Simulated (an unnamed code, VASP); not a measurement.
Ni: VASP beside the unnamed code

Contents of INCAR:

```
SYSTEM = Ni
PREC = Accurate
ENCUT = 520
EDIFF = 1E-6
ISMEAR = 0
SIGMA = 0.15
LREAL = .False.
LASPH = .True.
NELM = 100
ALGO = Fast
ISIF = 2
LWAVE = .False.
LCHARG = .False.
NBANDS = 17
```

KPOINTS

```
regular mesh
0
Gamma
  20 20 12
  0 0 0
```

Contents of POSCAR:

```
Ni
1.0
   -1.3590661858      1.3590661858      1.3590661858
    1.3590661858     -1.3590661858      1.3590661858
    2.7181323716      2.7181323716      0.0000000000
Ni
2
Direct
   -0.0306195343     -0.0937305538      0.0000000000
    0.5306195343      0.5937305538      0.5000000000
```

Input for the unnamed code:

```yaml
crystal:
  lattice:
    - [-1.3590661858, 1.3590661858, 1.3590661858]
    - [1.3590661858, -1.3590661858, 1.3590661858]
    - [2.7181323716, 2.7181323716, 0.0]
  atoms:
    - { symbol: Ni, position: [-0.0306195343, -0.0937305538, 0.0] }
    - { symbol: Ni, position: [0.5306195343, 0.5937305538, 0.5] }
basis:
  ecutwfc: 520.0
kpoints:
  mp_grid: { grid: [20, 20, 12] }
hamiltonian:
  xc: lda
  pseudopotentials: { kind: paw, paw: { folder: soft_1 } }
scf:
  occupations: { method: gaussian, width: 0.15 }
output:
  forces: true
  stress: true
  eigenvalues: true
```

Change from the starting cell: mode 1 frozen in at -0.121 Å and mode 5 at -0.169 Å (largest displacements).

Alike in both runs: task single point; functional LDA; k mesh 20 × 20 × 12; occupations gaussian, width 0.15 eV; no spin polarisation.

|  | VASP | unnamed code |
| --- | --- | --- |
| version | VASP 6.6.1 | unnamed code |
| potentials or method | VASP PAW LDA potentials, release 64 (Ni) | scalar-relativistic, plane waves, PAW |
| plane-wave cutoff (eV) | 520 | 520 |
| valence electrons in the cell | 20 | 36 |

```tsv
	VASP	unnamed code	unnamed code less VASP
gap on the k mesh at the Fermi level (eV)	none	none	-
pressure (GPa)	6.4	6.4	+0.08
traceless stress, the component that is largest in VASP (GPa)	-8.25	-8.37	-0.120
rms of the force components (eV/Å)	0.810	0.823	+0.0125
```

The unnamed code warns that its potentials were made for another functional, while VASP's fit it. LDA's correlation is that of Perdew and Zunger in VASP and of Perdew and Wang (1992) in the unnamed code. Atom by atom the forces differ by 0.013 eV/Å (rms over components). A gap of «none» marks a metal or a gap that the smearing closes. VASP's potentials hold 20 valence electrons a cell and the unnamed code's 36, so a difference there can come from the potentials and not from the codes.

Run times:

|  | VASP | unnamed code |
| --- | --- | --- |
| wall time | not given | 42 s |
| run on | 1 core | 2 threads |
| processor | Intel Xeon 8259CL | Arm Neoverse N1 |
| launch command | `mpirun -np 1 vasp_std > vasp.out` | `dft run input.yaml --threads 2 --pin off --max-ram 4096MiB --backend cpu --events-out ev --progress --plain --runs-dir out` |

Each run was timed once on a host shared with other jobs, which can slow it. A run may also have computed things that aren't shown. The unnamed code was a development build.
